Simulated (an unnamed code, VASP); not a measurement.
Two plane-wave programs on WSe

File INCAR:

```
ALGO = All ; EDIFF = 1E-6
ENCUT = 500 ; GGA = PE
GGA_COMPAT = False ; ISEARCH = 1
ISIF = 2 ; ISMEAR = 0
ISPIN = 2 ; KPAR = 4
LASPH = True ; LCHARG = False
LDAU = True ; LDAUJ = 0 0
LDAUL = 2 -1 ; LDAUPRINT = 1
LDAUTYPE = 2 ; LDAUU = 6.2 0
LMAXMIX = 4 ; LORBIT = 11
LREAL = False ; LWAVE = False
MAGMOM = 0.5 0 ; NBANDS = 21
NELM = 300 ; PREC = Accurate
SIGMA = 0.1
```

Contents of KPOINTS:

```
k-points
0
Gamma
  12 12 12
```

POSCAR

```
WSe
1.0
    0.0000000000      3.1233880268      3.1233880268
    3.1233880268      0.0000000000      3.1233880268
    3.1233880268      3.1233880268      0.0000000000
W Se
1 1
Direct
    0.0000000000      0.0000000000      0.0000000000
    0.2500000000      0.2500000000      0.2500000000
```

Input for the unnamed code:

```yaml
crystal:
  lattice:
    - [0.0, 3.1233880268, 3.1233880268]
    - [3.1233880268, 0.0, 3.1233880268]
    - [3.1233880268, 3.1233880268, 0.0]
  atoms:
    - { symbol: W, position: [0.0, 0.0, 0.0], spin: 0.5 }
    - { symbol: Se, position: [0.25, 0.25, 0.25] }
basis:
  ecutwfc: 420
kpoints:
  mp_grid: { grid: [12, 12, 12] }
hamiltonian:
  xc: pbe
  hubbard: { sites: [{ species: W, l: d, u_eff: 6.2 }] }
scf:
  occupations: { method: gaussian, width: 0.1 }
output:
  forces: true
  stress: true
  eigenvalues: true
  populations: true
magnetization:
  spin_polarized: true
```

Alike in both runs: task single point; functional PBE; k mesh 12 × 12 × 12; occupations gaussian, width 0.1 eV; collinear spin; Hubbard terms W d U = 6.2 eV.

|  | VASP | unnamed code |
| --- | --- | --- |
| version | VASP 6.6.1 | unnamed code |
| potentials or method | VASP PAW PBE potentials, release 64 (W_sv, Se) | scalar-relativistic, plane waves, PAW |
| plane-wave cutoff (eV) | 500 | 420 |
| valence electrons in the cell | 20 | 30 |

|  | VASP | unnamed code | unnamed code less VASP |
| --- | --- | --- | --- |
| gap on the k mesh at the Fermi level (eV) | none | none | - |
| pressure (GPa) | -1.7 | 0.0 | +1.69 |
| net moment per atom (μB) | 2.00 | 2.00 | 0.000 |
| size of the moment on the site where the two differ most (μB) | 3.24 | 2.96 | -0.280 |

Site moments also hang on the region over which each program counts them. The programs project onto different local orbitals, so the same U acts differently, and such runs can settle in different states. A gap of «none» marks a metal or a gap that the smearing closes. VASP's potentials hold 20 valence electrons a cell and the unnamed code's 30, so a difference there can come from the potentials and not from the codes. The unnamed code's warnings: filled band counts differ across k points.

Spin-orbit coupling is off throughout.

Run times:

- unnamed code: 39 s of wall time on 1 thread of an Intel Xeon Platinum 8259CL (Skylake/Cascade Lake), started by `dft run input.yaml --threads 1 --pin off --max-ram 2560MiB --backend cpu --events-out ev --progress --plain --runs-dir out`.

Each time is that of a single run on a shared host, so it is rough. A time includes anything else that the run computed. The unnamed code was a development build. These times show the scale of the cost.
